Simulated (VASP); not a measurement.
Re:

```
Re
1.0
     2.76534    0.00000    0.00000
    -1.38267    2.39485    0.00000
     0.00000    0.00000    4.47358
Re
2
Direct
  0.33333 0.66667 0.25000
  0.66667 0.33333 0.75000
```

Program: VASP 6.6.1. Alike in all runs: task single point; potentials or basis VASP PAW PBE potentials, release 64 (Re); cell as given.

Order these runs on this cell by their pressure, lowest first.
A. level r2SCAN; spin off; k mesh 3 × 3 × 1, shifted; cutoff (eV) 660; smearing gaussian 0.1 eV
B. level PBE; spin off; k mesh 1 × 6 × 6, shifted; cutoff (eV) 600; smearing gaussian 0.1 eV
C. level PBEsol; spin collinear, zero start; k mesh 6 × 6 × 4; cutoff (eV) 600; smearing fermi-dirac 0.15 eV
D. level revPBE; spin collinear; fixed moment (μB) 5.0; k mesh 2 × 10 × 1, shifted; cutoff (eV) 600; smearing fermi-dirac 0.025852 eV
E. level PBE+D3(BJ); spin off; k mesh 9 × 9 × 6; cutoff (eV) 600; smearing gaussian 0.1 eV

C (-5.9 GPa), E (-4.1 GPa), A (-0.8 GPa), B (9.8 GPa), D (62.6 GPa).

Caveats: some runs use coarse meshes; the PAW data sets were made with another functional, which shifts forces and pressure a little (at least some runs); the cell stands under tension (at least some runs); the total moment is fixed, so each spin has its own Fermi level and the state may be an excited one (at least some runs).

Wall times with 2 atoms in the input: PBE single point, 12 s; revPBE single point, 21 s; PBE+D3(BJ) single point, 22 s; PBEsol single point, 32 s; r2SCAN single point, 3.2 min. They ran on one MPI rank of Intel Xeon Platinum 8259CL (Skylake/Cascade Lake). Launch command: `mpirun -np 1 vasp_std > vasp.out`. The times give a sense of scale, and aren't a controlled comparison. The hosts were shared with other jobs, which can slow a run.
